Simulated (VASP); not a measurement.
# AlAs (F-43m) in VASP: notebook

AlAs is run at these levels: RPBE+D4, PBE exchange alone; tasks: single point.

Everything below comes from runs of VASP 6.6.1. Logs are shortened: lines on timing, memory, paths and dates and some standing lists are left out, and cuts for length are marked.

### Step 1. The cell of the first run

The structure is cubic, space group F-43m (No. 216). The conventional cell has a = 5.698 Å, b = 5.698 Å, c = 5.698 Å, α = 90.00°, β = 90.00°, γ = 90.00°. As (site symmetry -43m) has 4 Al at 2.47 Å within 3.3 Å. Al (site symmetry -43m) has 4 As at 2.47 Å within 3.3 Å.

### Step 2. Single point, RPBE+D4

Contents of INCAR:

```
PREC = Accurate
ENCUT = 500
EDIFF = 1E-6
ISMEAR = -1
SIGMA = 0.05
LREAL = False
LASPH = True
NELM = 120
ALGO = Normal
ISIF = 2
LWAVE = False
LCHARG = False
GGA = RP
IVDW = 13
NBANDS = 11
GGA_COMPAT = False
```

Contents of KPOINTS:

```
Automatic mesh
0
Gamma
  8 8 8
```

Contents of POSCAR:

```
AlAs
1.0
    0.0000000000      2.8491449171      2.8491449171
    2.8491449171      0.0000000000      2.8491449171
    2.8491449171      2.8491449171      0.0000000000
As Al
1 1
Direct
    0.7500000000      0.7500000000      0.7500000000
    0.0000000000      0.0000000000      0.0000000000
```

Potentials or basis: VASP PAW PBE potentials, release 64 (As, Al).

The run is started by

```
$ cat potpaw_PBE.64/As/POTCAR potpaw_PBE.64/Al/POTCAR > POTCAR
$ mpirun -np 1 vasp_std > vasp.out
```

OUTCAR:

```text
PREC = Accurate
   ENCUT = 500
   EDIFF = 1E-6
   ISMEAR = -1
   LREAL = False
   LASPH = True
   NELM = 120
   ISIF = 2
   GGA = RP
   IVDW = 13

 ion  position               nearest neighbor table
   1  0.750  0.750  0.750-   2 2.47   2 2.47   2 2.47   2 2.47
   2  0.000  0.000  0.000-   1 2.47   1 2.47   1 2.47   1 2.47

  LATTYP: Found a face centered cubic cell.
 ALAT       =     5.6982898342

  Lattice vectors:

 A1 = (   0.0000000000,   2.8491449171,   2.8491449171)
 A2 = (   2.8491449171,   0.0000000000,   2.8491449171)
 A3 = (   2.8491449171,   2.8491449171,   0.0000000000)

Analysis of symmetry for initial positions (statically):
=====================================================================
 Subroutine PRICEL returns:
 Original cell was already a primitive cell.

 Routine SETGRP: Setting up the symmetry group for a
 face centered cubic supercell.

 Subroutine GETGRP returns: Found 24 space group operations
 (whereof 24 operations were pure point group operations)
 out of a pool of 48 trial point group operations.

The static configuration has the point symmetry T_d .

Analysis of symmetry for dynamics (positions and initial velocities):
=====================================================================
 Subroutine PRICEL returns:
 Original cell was already a primitive cell.

 Routine SETGRP: Setting up the symmetry group for a
 face centered cubic supercell.

 Subroutine GETGRP returns: Found 24 space group operations
 (whereof 24 operations were pure point group operations)
 out of a pool of 48 trial point group operations.

The dynamic configuration has the point symmetry T_d .

 Subroutine INISYM returns: Found 24 space group operations
 (whereof 24 operations are pure point group operations),
 and found     1 'primitive' translations

----------------------------------------------------------------------------------------

                                     Primitive cell

  volume of cell :      46.2566

  direct lattice vectors                    reciprocal lattice vectors
     0.000000000  2.849144917  2.849144917    -0.175491249  0.175491249  0.175491249
     2.849144917  0.000000000  2.849144917     0.175491249 -0.175491249  0.175491249
     2.849144917  2.849144917  0.000000000     0.175491249  0.175491249 -0.175491249

  length of vectors
     4.029299383  4.029299383  4.029299383     0.303959760  0.303959760  0.303959760

  position of ions in fractional coordinates (direct lattice)
     0.750000000  0.750000000  0.750000000
     0.000000000  0.000000000  0.000000000

  ion indices of the primitive-cell ions
   primitive index   ion index
                 1           1
                 2           2

----------------------------------------------------------------------------------------

 KPOINTS: Automatic mesh

Automatic generation of k-mesh.
 Grid dimensions read from file:
 generate k-points for:    8    8    8

 Generating k-lattice:

  Cartesian coordinates                     Fractional coordinates (reciprocal lattice)
    -0.021936406  0.021936406  0.021936406     0.125000000  0.000000000  0.000000000
     0.021936406 -0.021936406  0.021936406     0.000000000  0.125000000  0.000000000
     0.021936406  0.021936406 -0.021936406     0.000000000  0.000000000  0.125000000

  Length of vectors
     0.037994970  0.037994970  0.037994970

  Shift w.r.t. Gamma in fractional coordinates (k-lattice)
     0.000000000  0.000000000  0.000000000

 Subroutine IBZKPT returns following result:
 ===========================================

 Found     29 irreducible k-points:

 Following reciprocal coordinates:
            Coordinates               Weight
  0.000000  0.000000  0.000000      1.000000
  0.125000  0.000000  0.000000      8.000000
  0.250000  0.000000  0.000000      8.000000
  0.375000  0.000000  0.000000      8.000000
  0.500000  0.000000  0.000000      4.000000
  0.125000  0.125000  0.000000      6.000000
[... 16 lines left out ...]
  0.500000  0.250000  0.125000     48.000000
 -0.375000  0.250000  0.125000     24.000000
 [... further k-points ...]
   k-points           NKPTS =     29   k-points in BZ     NKDIM =     29   number of bands    NBANDS=     11
   number of dos      NEDOS =    301   number of ions     NIONS =      2
   total plane-waves  NPLWV =  27000
   dimension x,y,z NGX =    30 NGY =   30 NGZ =   30
   dimension x,y,z NGXF=    60 NGYF=   60 NGZF=   60
   ions per type =               1   1
   NGX,Y,Z   is equivalent  to a cutoff of  12.38, 12.38, 12.38 a.u.
   NGXF,Y,Z  is equivalent  to a cutoff of  24.76, 24.76, 24.76 a.u.
 SYSTEM =  unknown system
   PREC   = accura    normal or accurate (medium, high low for compatibility)
   ISTART =      0    job   : 0-new  1-cont  2-samecut
   ICHARG =      2    charge: 1-file 2-atom 10-const
   ISPIN  =      1    spin polarized calculation?
   LNONCOLLINEAR =      F non collinear calculations
   LSORBIT =      F    spin-orbit coupling
   LASPH  =      T    aspherical Exc in radial PAW
   ENCUT  =  500.0 eV  36.75 Ry    6.06 a.u.   7.35  7.35  7.35*2*pi/ulx,y,z
   NELM   =    120;   NELMIN=  2; NELMDL= -5     # of ELM steps
   EDIFF  = 0.1E-05   stopping-criterion for ELM
   LREAL  =      F    real-space projection
   EDIFFG = 0.1E-04   stopping-criterion for IOM
   NSW    =      0    number of steps for IOM
   IBRION =     -1    ionic relax: 0-MD 1-quasi-New 2-CG
   NFREE  =      0    steps in history (QN), initial steepest desc. (CG)
   ISIF   =      2    stress and relaxation
   ISYM   =      2    0-nonsym 1-usesym 2-fastsym
   POTIM  = 0.5000    time-step for ionic-motion
   TEBEG  =    0.0;   TEEND  =   0.0 temperature during run
   PSTRESS=    0.0 pullay stress
   NELECT =       8.0000    total number of electrons
   NUPDOWN=      -1.0000    fix difference up-down
   EMIN   =  10.00;   EMAX   =-10.00  energy-range for DOS
   EFERMI =   0.00;   METHOD = LEGACY
   ISMEAR =    -1;   SIGMA  =   0.05  broadening in eV -4-tet -1-fermi 0-gaus
   EFERMI_NEDOS =   21; number of points for ismear=-14 and -15
   IALGO  =     38    algorithm
   IMIX   =      4    mixing-type and parameters
     AMIX     =   0.40;   BMIX     =  1.00
     AMIX_MAG =   1.60;   BMIX_MAG =  1.00
  volume/ion in A,a.u.               =      23.13       156.08
  Fermi-wavevector in a.u.,A,eV,Ry     =   0.912109  1.723637 11.319281  0.831944
  Thomas-Fermi vector in A             =   2.036467
   LORBIT       =      0    0 simple, 1 ext, 2 COOP (PROOUT), +10 PAW based schemes
   GGA     = RP    functional components
   LHFCALC =     F    Hartree Fock is set to
   AEXX    =    0.0000 exact exchange contribution
   IVDW    =    13    specifies the selected vdW correction
   LEPSILON=     F    determine dielectric tensor
   LRPA    =     F    only Hartree local field effects (RPA)
 non-spin polarized calculation
  energy-cutoff  :      500.00
  volume of cell :       46.26
 maximum number of plane-waves:      1211
 NGX is ok and might be reduce to    30
   NGX = 15   NGY = 15   NGZ = 15

 number of electron       7.9999999 magnetization

 Free energy of the ion-electron system (eV)
  ---------------------------------------------------
  ext. energy  EPLUGINS =         0.00000000
  ---------------------------------------------------
  free energy    TOTEN  =        -8.80615168 eV

  energy without entropy =       -8.80615168  energy(sigma->0) =       -8.80615168

 E-fermi :   4.5917     XC(G=0):  -8.8409

 val. band max:        3.8094466930   @ k =   0.0000   0.0000   0.0000
 cond. band min:       5.3590314154   @ k =   0.5000   0.5000   0.0000
 fundamental gap:      1.5495847224
 Fermi energy:         4.5917211345

 k-point     1 :       0.0000    0.0000    0.0000
  band No.  band energies     occupation
      1      -7.9092      2.00000
      2       3.8094      2.00000
      3       3.8094      2.00000
      4       3.8094      2.00000
      5       5.8466      0.00000
      6       8.0916      0.00000
      7       8.0916      0.00000
      8       8.0916      0.00000
      9      12.7588      0.00000
     10      12.7588      0.00000
     11      12.7898      0.00000

 k-point     2 :       0.1250    0.0000    0.0000
  band No.  band energies     occupation
      1      -7.7602      2.00000
      2       2.4121      2.00000
      3       3.6522      2.00000
      4       3.6522      2.00000
      5       6.5886      0.00000
      6       8.3683      0.00000
      7       8.3683      0.00000
      8       8.4984      0.00000
      9      12.1917      0.00000
     10      12.1917      0.00000
     11      13.4884      0.00000

 k-point     3 :       0.2500    0.0000    0.0000
  band No.  band energies     occupation
      1      -7.3477      2.00000
      2       0.4922      2.00000
      3       3.3407      2.00000
      4       3.3407      2.00000
      5       6.4356      0.00000
      6       8.7121      0.00000
      7       8.7121      0.00000
      8      10.2374      0.00000
      9      12.0968      0.00000
     10      12.0968      0.00000
     11      13.3036      0.00000

 k-point     4 :       0.3750    0.0000    0.0000
  band No.  band energies     occupation
      1      -6.8166      2.00000
      2      -1.0215      2.00000
      3       3.0911      2.00000
      4       3.0911      2.00000
      5       6.1027      0.00000
      6       8.6142      0.00000
      7       8.6142      0.00000
      8      11.5773      0.00000
      9      13.3684      0.00000
     10      13.3684      0.00000
     11      13.5737      0.00000

 k-point     5 :       0.5000    0.0000    0.0000
  band No.  band energies     occupation
      1      -6.5347      2.00000
      2      -1.6400      2.00000
      3       3.0002      2.00000
      4       3.0002      2.00000
      5       5.9759      0.00000
      6       8.5045      0.00000
      7       8.5045      0.00000
      8      11.6577      0.00000
      9      15.0051      0.00000
     10      15.3064      0.00000
     11      15.3064      0.00000
[... 211 lines left out ...]
 k-point    21 :       0.5000    0.5000    0.0000
  band No.  band energies     occupation
      1      -6.0019      2.00000
      2      -1.5222      2.00000
      3       1.6877      2.00000
      4       1.6877      2.00000
      5       5.3590      0.00000
      6       6.1814      0.00000
      7      14.0568      0.00000
      8      14.0568      0.00000
      9      15.5059      0.00000
     10      16.2598      0.00000
     11      16.2598      0.00000

 k-point    22 :       0.3750    0.2500    0.1250
  band No.  band energies     occupation
      1      -7.0028      2.00000
      2       0.1104      2.00000
      3       1.9129      2.00000
      4       2.8577      2.00000
      5       7.4416      0.00000
      6       8.0615      0.00000
      7       9.1514      0.00000
      8      10.3042      0.00000
      9      11.9507      0.00000
     10      14.2033      0.00000
     11      15.8176      0.00000

 k-point    23 :       0.5000    0.2500    0.1250
  band No.  band energies     occupation
      1      -6.5256      2.00000
      2      -0.8805      2.00000
      3       1.3419      2.00000
      4       2.4875      2.00000
      5       7.5144      0.00000
      6       8.2908      0.00000
      7       9.6032      0.00000
      8      10.6523      0.00000
      9      13.1087      0.00000
     10      14.3290      0.00000
     11      15.9802      0.00000

 k-point    24 :      -0.3750    0.2500    0.1250
  band No.  band energies     occupation
      1      -6.2804      2.00000
      2      -1.3466      2.00000
      3       1.1932      2.00000
      4       2.3097      2.00000
      5       7.4947      0.00000
      6       8.1009      0.00000
      7      10.4491      0.00000
      8      11.4365      0.00000
      9      12.1517      0.00000
     10      14.7966      0.00000
     11      16.0872      0.00000

 [... further k-points ...]

------------------------ aborting loop because EDIFF is reached ----------------------------------------

  DFT-D4 for vdW energy calculation

  Edisp (eV):   -1.22804

  FORCE on cell =-STRESS in cart. coord.  units (eV):
  Direction    XX          YY          ZZ          XY          YZ          ZX
  --------------------------------------------------------------------------------------
  -------------------------------------------------------------------------------------
  Total      -0.67097    -0.67097    -0.67097    -0.00000    -0.00000    -0.00000
  in kB     -23.24017   -23.24017   -23.24017    -0.00000    -0.00000    -0.00000
  external pressure =      -23.24 kB  Pullay stress =        0.00 kB

 VOLUME and BASIS-vectors are now :
 -----------------------------------------------------------------------------
  energy-cutoff  :      500.00
  volume of cell :       46.26
      direct lattice vectors                 reciprocal lattice vectors
     0.000000000  2.849144917  2.849144917    -0.175491249  0.175491249  0.175491249
     2.849144917  0.000000000  2.849144917     0.175491249 -0.175491249  0.175491249
     2.849144917  2.849144917  0.000000000     0.175491249  0.175491249 -0.175491249

 POSITION                                       TOTAL-FORCE (eV/Angst)
 -----------------------------------------------------------------------------------
      4.27372      4.27372      4.27372        -0.000000     -0.000000     -0.000000
      0.00000      0.00000      0.00000         0.000000      0.000000      0.000000
 -----------------------------------------------------------------------------------
    total drift:                                0.000000      0.000000     -0.000000

  FREE ENERGIE OF THE ION-ELECTRON SYSTEM (eV)
  ---------------------------------------------------
  free  energy   TOTEN  =       -10.0341964434 eV

  energy  without entropy=      -10.0341964391  energy(sigma->0) =      -10.03419644
```

It took 34 s on 1 thread of AMD EPYC 7R13, shared host; peak memory 0.14 GiB.

Results:

| Quantity | Value |
| --- | --- |
| Free energy | -10.0342 eV |
| Pressure | -2.3 GPa |
| Band gap on the k mesh | 1.55 eV, indirect (least direct gap 2.04 eV) |
| Dispersion energy per atom | -0.614 eV |

Levels at points of the mesh, in eV from the valence-band top:
```csv
k point,band 1,band 2,band 3,band 4,band 5,band 6,band 7,band 8
"(0.00, 0.00, 0.00)",-11.72,0.00,0.00,0.00,2.04,4.28,4.28,4.28
"(0.50, 0.00, 0.00)",-10.34,-5.45,-0.81,-0.81,2.17,4.70,4.70,7.85
"(0.50, 0.50, 0.00)",-9.81,-5.33,-2.12,-2.12,1.55,2.37,10.25,10.25
```

Caveat: the PAW data sets were made with another functional, which shifts forces and pressure a little. A k mesh can miss the band edges.

(Continued in part 2 of 2.)
